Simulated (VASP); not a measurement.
# P in VASP: further runs

P is run at these levels: PBE; tasks: single point, relaxation of cell and atoms.

Program: VASP 6.6.1. These are calculated values, not measurements. Logs are shortened: lines on timing, memory, paths and dates and some standing lists are left out, and cuts for length are marked.

### 1 The cell of the first run

The typed cell holds 3 atoms: a = 3.437 Å, b = 3.437 Å, c = 4.281 Å, α = 90.00°, β = 90.00°, γ = 120.00°.

### 2 Single point, PBE

INCAR reads:

```
SYSTEM = P
ALGO = Normal ; EDIFF = 1E-6
ENCUT = 520 ; GGA = PE
ISIF = 2 ; ISMEAR = 0
LASPH = .True. ; LCHARG = .True.
LELF = .True. ; LREAL = .False.
LVHAR = .True. ; LWAVE = .False.
NBANDS = 14 ; NELM = 100
PREC = Accurate ; SIGMA = 0.1
```

KPOINTS reads:

```
k-points
0
Gamma
  6 6 4
  0 0 0
```

POSCAR reads:

```
P
1.0
    3.4365465046      0.0000000000      0.0000000000
   -1.7182732523      2.9761365742      0.0000000000
    0.0000000000      0.0000000000      4.2806606864
P
3
Direct
    0.3333003149      0.0000000000      0.3333333333
    0.0000000000      0.3333003149      0.6666666667
    0.6666996851      0.6666996851      0.0000000000
```

Potentials or basis: VASP PAW PBE potentials, release 64 (P).

Run with:

```console
$ cat potpaw_PBE.64/P/POTCAR > POTCAR
$ mpirun -np 1 vasp_std > vasp.out
```

OUTCAR:

```text
SYSTEM = P
   EDIFF = 1E-6
   ENCUT = 520
   GGA = PE
   ISIF = 2
   ISMEAR = 0
   LASPH = .True.
   LREAL = .False.
   NELM = 100
   PREC = Accurate

 ion  position               nearest neighbor table
   1  0.333  0.000  0.333-   3 2.44   2 2.44   3 2.44   3 2.44   2 2.44   2 2.44
   2  0.000  0.333  0.667-   3 2.44   1 2.44   3 2.44   3 2.44   1 2.44   1 2.44
   3  0.667  0.667  0.000-   2 2.44   1 2.44   1 2.44   2 2.44   2 2.44   1 2.44

  LATTYP: Found a hexagonal cell.
 ALAT       =     3.4365465046
 C/A-ratio  =     1.2456286218

  Lattice vectors:

 A1 = (   3.4365465046,   0.0000000000,   0.0000000000)
 A2 = (  -1.7182732523,   2.9761365742,   0.0000000000)
 A3 = (   0.0000000000,   0.0000000000,   4.2806606864)

Analysis of symmetry for initial positions (statically):
=====================================================================
 Subroutine PRICEL returns:
 Original cell was already a primitive cell.

 Routine SETGRP: Setting up the symmetry group for a
 hexagonal supercell.

 Subroutine GETGRP returns: Found  6 space group operations
 (whereof  2 operations were pure point group operations)
 out of a pool of 24 trial point group operations.

The static configuration has the point symmetry C_2 .
 The point group associated with its full space group is D_3 .

Analysis of symmetry for dynamics (positions and initial velocities):
=====================================================================
 Subroutine PRICEL returns:
 Original cell was already a primitive cell.

 Routine SETGRP: Setting up the symmetry group for a
 hexagonal supercell.

 Subroutine GETGRP returns: Found  6 space group operations
 (whereof  2 operations were pure point group operations)
 out of a pool of 24 trial point group operations.

The dynamic configuration has the point symmetry C_2 .
 The point group associated with its full space group is D_3 .

 Subroutine INISYM returns: Found  6 space group operations
 (whereof  2 operations are pure point group operations),
 and found     1 'primitive' translations

----------------------------------------------------------------------------------------

                                     Primitive cell

  volume of cell :      43.7810

  direct lattice vectors                    reciprocal lattice vectors
     3.436546505  0.000000000  0.000000000     0.290989806  0.168003043  0.000000000
    -1.718273252  2.976136574  0.000000000     0.000000000  0.336006085  0.000000000
     0.000000000  0.000000000  4.280660686     0.000000000  0.000000000  0.233608799

  length of vectors
     3.436546505  3.436546505  4.280660686     0.336006085  0.336006085  0.233608799

  position of ions in fractional coordinates (direct lattice)
     0.333300315  0.000000000  0.333333333
     0.000000000  0.333300315  0.666666667
     0.666699685  0.666699685  0.000000000

  ion indices of the primitive-cell ions
   primitive index   ion index
                 1           1
                 2           2
                 3           3

----------------------------------------------------------------------------------------

 KPOINTS: k-points

Automatic generation of k-mesh.
 Grid dimensions read from file:
 generate k-points for:    6    6    4

 Generating k-lattice:

  Cartesian coordinates                     Fractional coordinates (reciprocal lattice)
     0.048498301  0.028000507  0.000000000     0.166666667  0.000000000  0.000000000
     0.000000000  0.056001014  0.000000000     0.000000000  0.166666667  0.000000000
     0.000000000  0.000000000  0.058402200     0.000000000  0.000000000  0.250000000

  Length of vectors
     0.056001014  0.056001014  0.058402200

  Shift w.r.t. Gamma in fractional coordinates (k-lattice)
     0.000000000  0.000000000  0.000000000

 Subroutine IBZKPT returns following result:
 ===========================================

 Found     24 irreducible k-points:

 Following reciprocal coordinates:
            Coordinates               Weight
  0.000000  0.000000  0.000000      1.000000
  0.166667 -0.000000  0.000000      6.000000
  0.333333  0.000000  0.000000      6.000000
  0.500000 -0.000000  0.000000      3.000000
  0.166667  0.166667  0.000000      6.000000
  0.333333  0.166667  0.000000     12.000000
[... 16 lines left out ...]
  0.333333  0.166667  0.500000     12.000000
  0.333333  0.333333  0.500000      2.000000
   k-points           NKPTS =     24   k-points in BZ     NKDIM =     24   number of bands    NBANDS=     14
   number of dos      NEDOS =    301   number of ions     NIONS =      3
   total plane-waves  NPLWV =  25088
   dimension x,y,z NGX =    28 NGY =   28 NGZ =   32
   dimension x,y,z NGXF=    56 NGYF=   56 NGZF=   64
   ions per type =               3
   NGX,Y,Z   is equivalent  to a cutoff of  13.55, 13.55, 12.43 a.u.
   NGXF,Y,Z  is equivalent  to a cutoff of  27.09, 27.09, 24.86 a.u.
 SYSTEM =  P
   PREC   = accura    normal or accurate (medium, high low for compatibility)
[... 77 lines left out ...]
     12      14.7042      0.00000
     13      16.4238      0.00000
     14      16.4238      0.00000

 k-point     2 :       0.1667   -0.0000    0.0000
  band No.  band energies     occupation
      1      -6.4385      2.00000
      2       0.4315      2.00000
      3       0.5742      2.00000
      4       4.5253      2.00000
      5       5.9471      2.00000
      6       6.9181      2.00000
      7       9.5013      1.97850
      8      11.3166      0.00000
      9      12.3345      0.00000
     10      13.2259      0.00000
     11      13.4771      0.00000
     12      14.2254      0.00000
     13      14.3977      0.00000
     14      16.4475      0.00000

 k-point     3 :       0.3333    0.0000    0.0000
  band No.  band energies     occupation
      1      -5.1759      2.00000
      2      -0.6563      2.00000
      3       1.3987      2.00000
      4       3.3421      2.00000
      5       4.8362      2.00000
      6       5.2270      2.00000
      7       7.8037      2.00000
      8      10.6261      0.00000
      9      11.5670      0.00000
     10      11.9067      0.00000
     11      13.3336      0.00000
     12      13.5750      0.00000
     13      17.8346      0.00000
     14      17.8655      0.00000

 k-point     4 :       0.5000   -0.0000    0.0000
  band No.  band energies     occupation
      1      -3.1427      2.00000
      2      -3.1419      2.00000
      3       2.1158      2.00000
      4       4.2540      2.00000
      5       4.4558      2.00000
      6       5.0242      2.00000
      7       5.0247      2.00000
      8      10.6268      0.00000
      9      11.1482      0.00000
     10      11.1486      0.00000
     11      13.2789      0.00000
     12      13.2792      0.00000
     13      20.0168      0.00000
     14      21.5987      0.00000

 k-point     5 :       0.1667    0.1667    0.0000
  band No.  band energies     occupation
      1      -5.5938      2.00000
      2       0.5246      2.00000
      3       0.5251      2.00000
      4       3.6124      2.00000
      5       3.6126      2.00000
      6       8.1639      2.00000
      7       8.1648      2.00000
      8       9.2597      2.00000
      9      10.5121      0.00000
     10      13.8168      0.00000
     11      13.8169      0.00000
[... 276 lines left out ...]
 k-point    22 :       0.1667    0.1667    0.5000
  band No.  band energies     occupation
      1      -3.8257      2.00000
      2      -3.8257      2.00000
      3       2.4309      2.00000
      4       4.6296      2.00000
      5       4.6300      2.00000
      6       5.1378      2.00000
      7       8.5445      2.00000
      8      11.3431      0.00000
      9      11.5966      0.00000
     10      11.5976      0.00000
     11      15.0777      0.00000
     12      15.5613      0.00000
     13      16.8631      0.00000
     14      16.8633      0.00000

 k-point    23 :       0.3333    0.1667    0.5000
  band No.  band energies     occupation
      1      -2.5603      2.00000
      2      -2.2608      2.00000
      3      -0.0511      2.00000
      4       1.7853      2.00000
      5       3.8586      2.00000
      6       3.9775      2.00000
      7       9.5676      1.82661
      8      10.4587      0.00000
      9      12.9953      0.00000
     10      14.2886      0.00000
     11      15.1379      0.00000
     12      15.9797      0.00000
     13      16.6875      0.00000
     14      17.9120      0.00000

 k-point    24 :       0.3333    0.3333    0.5000
  band No.  band energies     occupation
      1      -1.2761      2.00000
      2      -1.2761      2.00000
      3      -1.2752      2.00000
      4       2.1084      2.00000
      5       2.1084      2.00000
      6       2.1087      2.00000
      7      12.1650      0.00000
      8      12.1662      0.00000
      9      12.1662      0.00000
     10      14.7421      0.00000
     11      14.7421      0.00000
     12      14.7428      0.00000
     13      18.6738      0.00000
     14      18.6741      0.00000

------------------------ aborting loop because EDIFF is reached ----------------------------------------

  FORCE on cell =-STRESS in cart. coord.  units (eV):
  Direction    XX          YY          ZZ          XY          YZ          ZX
  --------------------------------------------------------------------------------------
  -------------------------------------------------------------------------------------
  Total       -0.1022476     -0.1022476      0.0012146      0.0000000      0.0000000      0.0000000
  in kB       -3.7417775     -3.7417775      0.0444493      0.0000000      0.0000000      0.0000000
  external PRESSURE =      -2.4797019 kB  Pullay stress =       0.0000000 kB

 VOLUME and BASIS-vectors are now :
 -----------------------------------------------------------------------------
  energy-cutoff  :      520.00
  volume of cell :       43.78
      direct lattice vectors                 reciprocal lattice vectors
     3.436546505  0.000000000  0.000000000     0.290989806  0.168003043  0.000000000
    -1.718273252  2.976136574  0.000000000     0.000000000  0.336006085  0.000000000
     0.000000000  0.000000000  4.280660686     0.000000000  0.000000000  0.233608799

 POSITION                                       TOTAL-FORCE (eV/Angst)
 -----------------------------------------------------------------------------------
      1.14540      0.00000      1.42689         0.000568      0.000000     -0.000000
     -0.57270      0.99195      2.85377        -0.000284      0.000492      0.000000
      1.14557      1.98419      0.00000        -0.000284     -0.000492     -0.000000
 -----------------------------------------------------------------------------------
    total drift:                               -0.000000     -0.000001     -0.000000

  FREE ENERGIE OF THE ION-ELECTRON SYSTEM (eV)
  ---------------------------------------------------
  free  energy   TOTEN  =       -15.7765745947 eV

  energy  without entropy=      -15.7697410548  energy(sigma->0) =      -15.77315782
```

Run time: 5.2 s. Hardware: 1 thread of Intel Xeon 6975P-C (Granite Rapids), shared host; peak memory 0.15 GiB.

What came out:

```yaml
Free_energy: -15.7766 eV
Pressure: -0.2 GPa
Band_gap_on_the_k_mesh: zero (an odd number of electrons rules out a gap without spin polarisation)
```

Levels at points of the mesh, in eV from the Fermi level:
| k point | band 3 | band 4 | band 5 | band 6 | band 7 | band 8 | band 9 | band 10 | band 11 | band 12 |
| --- | --- | --- | --- | --- | --- | --- | --- | --- | --- | --- |
| (0.00, 0.00, 0.00) | -9.38 | -2.01 | -2.01 | -2.01 | -2.01 | 0.96 | 0.96 | 4.92 | 4.92 | 5.04 |
| (0.50, 0.00, 0.00) | -7.55 | -5.41 | -5.21 | -4.64 | -4.64 | 0.96 | 1.48 | 1.48 | 3.62 | 3.62 |
| (0.00, 0.00, 0.50) | -2.43 | -2.13 | -2.13 | -1.75 | 0.24 | 0.24 | 0.24 | 0.24 | 2.72 | 2.72 |
| (0.50, 0.00, 0.50) | -11.03 | -8.69 | -3.48 | -3.48 | -2.27 | -2.27 | 4.06 | 4.06 | 6.58 | 6.58 |

Caveat: the k points lie up to 0.37 Å⁻¹ apart, too coarse for converged energies and pressures of a metal; an odd number of electrons without spin polarisation forces a metal; a magnetic or distorted state may lie lower.

### 3 Single point, PBE

INCAR reads:

```
SYSTEM = P
PREC = Accurate ; ENCUT = 520
EDIFF = 1E-6 ; ISMEAR = 0
SIGMA = 0.1 ; LREAL = .FALSE.
LASPH = .TRUE. ; NELM = 100
ALGO = Normal ; ISIF = 2
LWAVE = .FALSE. ; LCHARG = .FALSE.
GGA = PE ; NBANDS = 8
```

KPOINTS reads:

```
regular mesh
0
G
  22 22 22
  0 0 0
```

POSCAR reads:

```
P
1.0
    2.4442683686      0.0000000000      0.0000000000
    0.0000000000      2.4442683686      0.0000000000
    0.0000000000      0.0000000000      2.4442683686
P
1
Direct
    0.0000000000      0.0000000000      0.0000000000
```

Potentials or basis: VASP PAW PBE potentials, release 64 (P).

Run with:

```console
$ cat potpaw_PBE.64/P/POTCAR > POTCAR
$ mpirun -np 1 vasp_std > vasp.out
```

Run time: 9 s. Hardware: 1 thread of Intel Xeon 6975P-C (Granite Rapids), shared host; peak memory 0.13 GiB.

It converged, with:

```
Free energy            : -5.2757 eV
Pressure               : -0.2 GPa
Band gap on the k mesh : zero (an odd number of electrons rules out a gap without spin polarisation)
```

Levels at points of the mesh, in eV from the Fermi level:
```
           k point  band 1  band 2  band 3  band 4  band 5  band 6  band 7  band 8
(0.00, 0.00, 0.00)  -16.43    5.04    5.04    5.04    6.85    6.85   14.29   24.42
(0.50, 0.00, 0.00)  -12.13   -8.60    7.85    7.85    9.40   14.39   14.39   16.74
(0.50, 0.50, 0.00)   -7.46   -5.22   -5.22    1.05   10.44   16.91   16.91   17.12
(0.50, 0.50, 0.50)   -2.14   -2.14   -2.14   -1.66    4.73    4.73    4.73   11.03
```

Caveat: an odd number of electrons without spin polarisation forces a metal; a magnetic or distorted state may lie lower.

### 4 Relaxation of cell and atoms, PBE

INCAR reads:

```
SYSTEM = P
ALGO = Normal
EDIFF = 1E-6
EDIFFG = -0.01
ENCUT = 600
GGA = PE
IBRION = 2
ISIF = 3
ISMEAR = 0
LASPH = .TRUE.
LCHARG = .FALSE.
LREAL = .FALSE.
LWAVE = .FALSE.
NELM = 60
NSW = 100
PREC = Accurate
SIGMA = 0.1
```

KPOINTS reads:

```
k-points
0
G
  22 22 22
  0 0 0
```

POSCAR reads:

```
P
1.0
    2.4438951502      0.0000000000      0.0000000000
    0.0000000000      2.4438951502      0.0000000000
    0.0000000000      0.0000000000      2.4438951502
P
1
Direct
    0.0000000000      0.0000000000      0.0000000000
```

Run with:

```console
$ cat potpaw_PBE.64/P/POTCAR > POTCAR
$ mpirun -np 1 vasp_std > vasp.out
```

Run time: 11 s. Hardware: 1 thread of Intel Xeon 6975P-C (Granite Rapids), shared host; peak memory 0.14 GiB.

The run converged. Its results:

```yaml
Free_energy: -5.2759 eV
Relaxed_volume: 14.56 Å³/atom
Relaxed_cell: a = 2.442 Å, b = 2.442 Å, c = 2.442 Å, α = 90.00°, β = 90.00°, γ = 90.00°
Space_group_after_relaxing_to_0.1_Å: Pm-3m (No. 221)
Energy_gained_by_relaxing: 0.0 meV/atom
Ionic_steps: 2
Pressure_after_relaxing: 0.1 GPa
Band_gap_on_the_k_mesh: zero (an odd number of electrons rules out a gap without spin polarisation)
```

Final structure:
```xyz
1
Lattice="2.4421 0.0000 0.0000 0.0000 2.4421 0.0000 0.0000 0.0000 2.4421" Properties=species:S:1:pos:R:3 pbc="T T T"
P     0.0000    0.0000    0.0000
```

Levels at points of the mesh, in eV from the Fermi level:
```
           k point  band 1  band 2  band 3  band 4  band 5  band 6
(0.00, 0.00, 0.00)  -16.46    5.05    5.05    5.05    6.84    6.84
(0.50, 0.00, 0.00)  -12.14   -8.63    7.87    7.87    9.40   14.40
(0.50, 0.50, 0.00)   -7.46   -5.23   -5.23    1.04   10.48   16.95
(0.50, 0.50, 0.50)   -2.15   -2.15   -2.15   -1.63    4.72    4.72
```

Caveat: an odd number of electrons without spin polarisation forces a metal; a magnetic or distorted state may lie lower.

### 5 Single point, PBE

INCAR reads:

```
SYSTEM = P
  PREC = Accurate
  ENCUT = 520
  EDIFF = 1E-6
  ISMEAR = 0
  SIGMA = 0.1
  LREAL = .False.
  LASPH = .True.
  NELM = 100
  ALGO = Normal
  ISIF = 2
  LWAVE = .False.
  LCHARG = .True.
  GGA = PE
  LELF = .True.
  LVHAR = .True.
  NBANDS = 12
```

KPOINTS reads:

```
regular mesh
0
Gamma
  22 22 12
  0 0 0
```

POSCAR reads:

```
P
1.0
    2.4468305686      0.0000000000      0.0051991085
    0.0000000000      2.4468918790      0.0000000000
   -0.0100951804      0.0000000000      4.8810089658
P
2
Direct
    0.9999995507      0.0000000000      0.2503795874
    0.0000004493      0.0000000000      0.7496204126
```

Run with:

```console
$ cat potpaw_PBE.64/P/POTCAR > POTCAR
$ mpirun -np 1 vasp_std > vasp.out
```

Wall time 3.4 min (1 thread of Intel Xeon 8259CL, shared host); peak memory 0.5 GiB.

Results (log left out):

* Free energy: -10.5473 eV
* Pressure: -0.3 GPa
* Largest force: 0.004 eV/Å
* Band gap on the k mesh: zero (bands 5 and 6 overlap by 10.11 eV)

Forces in eV/Å, atoms in the order of the input:
```
P    0.000  0.000 -0.004
P    0.000  0.000  0.004
```

Levels at points of the mesh, in eV from the Fermi level:
```tsv
k point	band 1	band 2	band 3	band 4	band 5	band 6	band 7	band 8	band 9	band 10
(0.00, 0.00, 0.00)	-16.45	-12.11	-8.62	4.98	4.98	5.09	6.81	6.84	7.81	7.81
(0.50, 0.00, 0.00)	-12.17	-8.62	-7.46	-5.26	-5.21	1.03	7.77	7.88	9.37	10.39
(0.00, 0.50, 0.00)	-12.17	-8.62	-7.46	-5.26	-5.21	1.03	7.77	7.87	9.37	10.39
(0.50, 0.50, 0.00)	-7.52	-5.25	-5.25	-2.20	-2.15	-2.15	-1.69	1.03	4.70	4.70
(0.00, 0.00, 0.50)	-15.06	-15.03	-3.04	-3.01	6.04	6.04	6.06	6.06	7.86	7.88
(0.50, 0.00, 0.50)	-10.76	-10.73	-7.38	-7.36	0.46	0.50	6.08	6.10	8.76	8.79
(0.00, 0.50, 0.50)	-10.76	-10.73	-7.38	-7.36	0.46	0.50	6.08	6.10	8.76	8.79
(0.50, 0.50, 0.50)	-6.12	-6.08	-4.09	-4.09	-4.07	-4.07	2.36	2.38	4.46	4.51
```

### 6 Overview

```tsv
task	cell	k mesh	cutoff (eV)	gap on the mesh (eV)	pressure (GPa)
single point	a = 3.437, b = 3.437, c = 4.281 Å, angles 90.0, 90.0, 120.0°, 3 atoms, atomic positions A	6 × 6 × 4	520	none	-0.2
single point	a = 2.444 Å, 1 atom, atomic positions B	22 × 22 × 22	520	none	-0.2
relaxation of cell and atoms	relaxed from a = 2.444 Å, 1 atom, atomic positions B	22 × 22 × 22	600	none	0.1
single point	a = 2.447, b = 2.447, c = 4.881 Å, 2 atoms, atomic positions C	22 × 22 × 12	520	none	-0.3
```

Alike in all rows: level PBE; potentials or basis VASP PAW PBE potentials, release 64 (P); no spin polarisation; smearing gaussian 0.1 eV.

Caveats: some runs use coarse meshes; an odd number of electrons without spin polarisation forces a metal (at least some runs); a magnetic or distorted state may lie lower (at least some runs).

Total energies depend on the potentials used, so only differences within one code and one set of settings carry meaning.
